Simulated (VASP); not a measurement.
The system is LaTlS2.

```xyz
8
Lattice="8.3745 0.0273 0.0404 0.0136 4.1684 0.0383 0.0283 0.0536 5.8687" Properties=species:S:1:pos:R:3 pbc="T T T"
Tl   -0.1198   -0.0507    0.0117
Tl    4.1643   -0.0347    0.0360
S    -0.0279    0.0734    2.9189
S     2.0750    2.0467    0.0409
S     4.1956    0.0776    2.9858
S     6.3974    1.9902   -0.0006
La    2.1450    2.0292    3.0776
La    6.3148    2.0954    2.9714
```

* Program: VASP 6.6.1
* Task: relaxation of cell and atoms
* Functional: PBEsol
* Potentials or basis: VASP PAW PBE potentials, release 64 (Tl_d, S, La)
* Cutoff: 500 eV
* k mesh: 2 × 4 × 4
* Occupations: fermi-dirac, width 0.05 eV
* Spin: no spin polarisation

At the start: pressure 0.7 GPa; volume 25.61 Å³/atom.

Q: Where does the relaxation end?

A: Over 24 steps the energy falls by 18.2 meV/atom and the volume is 25.69 Å³/atom (+0.3 %); space group P1 (No. 1, to 0.1 Å) before, P4/mmm (No. 123, to 0.1 Å).

The path:
| step | energy change (eV) | largest force (eV/Å) | pressure (GPa) | volume (Å³) |
| --- | --- | --- | --- | --- |
| 1 | 0.0000 | 0.6523 | 0.69 | 204.84 |
| 2 | -0.0700 | 0.4459 | -0.52 | 208.15 |
| 3 | -0.0814 | 0.3418 | -1.16 | 210.14 |
| 4 | -0.1277 | 0.1798 | -0.09 | 205.93 |
| 5 | -0.1312 | 0.1237 | 0.33 | 204.46 |
| 6 | -0.1389 | 0.1147 | 0.05 | 205.30 |
| 7 | -0.1391 | 0.1154 | 0.00 | 205.46 |
| 8 | -0.1416 | 0.0709 | -0.05 | 205.63 |
| 9 | -0.1429 | 0.0407 | -0.11 | 205.87 |
| 10 | -0.1434 | 0.0302 | 0.12 | 205.11 |
| 11 | -0.1434 | 0.0293 | 0.09 | 205.20 |
| 12 | -0.1439 | 0.0249 | 0.04 | 205.36 |
| 13 | -0.1441 | 0.0222 | -0.01 | 205.52 |
| 14 | -0.1445 | 0.0211 | -0.02 | 205.60 |
| 15 | -0.1446 | 0.0242 | -0.03 | 205.65 |
| 16 | -0.1447 | 0.0224 | 0.02 | 205.50 |
| 17 | -0.1448 | 0.0201 | 0.09 | 205.27 |
| 18 | -0.1448 | 0.0190 | 0.08 | 205.30 |
| 19 | -0.1450 | 0.0157 | 0.05 | 205.38 |
| 20 | -0.1451 | 0.0164 | 0.00 | 205.54 |
| 21 | -0.1451 | 0.0176 | -0.01 | 205.57 |
| 22 | -0.1452 | 0.0160 | -0.01 | 205.57 |
| 23 | -0.1453 | 0.0115 | -0.01 | 205.58 |
| 24 | -0.1453 | 0.0095 | 0.00 | 205.54 |

Final structure:
```cif
data_structure
_symmetry_space_group_name_H-M 'P 1'
_symmetry_Int_Tables_number 1
_cell_length_a 8.3474
_cell_length_b 4.1694
_cell_length_c 5.9058
_cell_angle_alpha 90.182
_cell_angle_beta 90.070
_cell_angle_gamma 89.981
_cell_volume 205.54
loop_
_atom_site_label
_atom_site_type_symbol
_atom_site_fract_x
_atom_site_fract_y
_atom_site_fract_z
_atom_site_occupancy
Tl1 Tl 0.99905 0.98956 0.00193 1
Tl2 Tl 0.49896 0.98917 0.00238 1
S1 S 0.99906 0.99301 0.50222 1
S2 S 0.24934 0.48932 0.00733 1
S3 S 0.49895 0.99281 0.50245 1
S4 S 0.74904 0.48900 0.99721 1
La1 La 0.24910 0.49233 0.50476 1
La2 La 0.74904 0.49292 0.50038 1
```

Caveat: the k points lie up to 0.38 Å⁻¹ apart in the final cell; the PAW data sets were made with another functional, which shifts forces and pressure a little.

The PBEsol cell relaxation behind this (8 atoms in its input) took 52 min of wall time on one MPI rank of Intel Xeon Platinum 8488C (Sapphire Rapids). Launch command: `mpirun -np 1 vasp_std > vasp.out`. The host was shared, so the time is rough.
